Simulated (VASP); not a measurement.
Input of a VASP 6.6.1 run:

File INCAR:

```
  PREC = Accurate
  ENCUT = 500
  EDIFF = 1E-6
  ISMEAR = 0
  SIGMA = 0.15
  LREAL = False
  LASPH = True
  NELM = 120
  ALGO = Normal
  ISIF = 2
  LWAVE = False
  LCHARG = True
  GGA = PE
  LELF = True
  LVHAR = True
  NBANDS = 36
  GGA_COMPAT = False
```

File KPOINTS:

```
regular mesh
0
Gamma
  16 16 6
```

Contents of POSCAR:

```
GaSb
1.0
    3.1069206325     -3.1069206325      0.0000000000
    3.1069206325      0.0000000000     -3.1069206325
    6.3581788324      6.3581788324      6.3581788324
Ga Sb
3 3
Direct
    1.0000000000      0.0000000000      0.7737275499
    0.3333333333      0.3333333333      0.4479612453
    0.6666666667      0.6666666667      0.1221949408
    0.6666666667      0.6666666667      0.8551691260
    1.0000000000      1.0000000000      0.5294028215
    0.3333333333      0.3333333333      0.2036365170
```

Potentials or basis: VASP PAW PBE potentials, release 64 (Ga_d, Sb).

The run is started by

```console
$ cat potpaw_PBE.64/Ga_d/POTCAR potpaw_PBE.64/Sb/POTCAR > POTCAR
$ mpirun -np 1 vasp_std > vasp.out
```

Question: What does it give for the pressure?

Answer: -0.6 GPa.

Question: What does it give for the largest force?

Answer: 0.725 eV/Å.

Forces on the atoms (eV/Å):
```
Ga   0.061  0.061  0.061
Ga   0.027  0.027  0.027
Ga  -0.388 -0.388 -0.388
Sb   0.418  0.418  0.418
Sb  -0.027 -0.027 -0.027
Sb  -0.092 -0.092 -0.092
```

Caveat: the cell differs from its parent crystal (the distance across one plane changed).

Timing: the PBE single point behind this (6 atoms in its input) took 23 min on one MPI rank of Intel Xeon 8259CL. The host was shared with other jobs, which can slow a run.
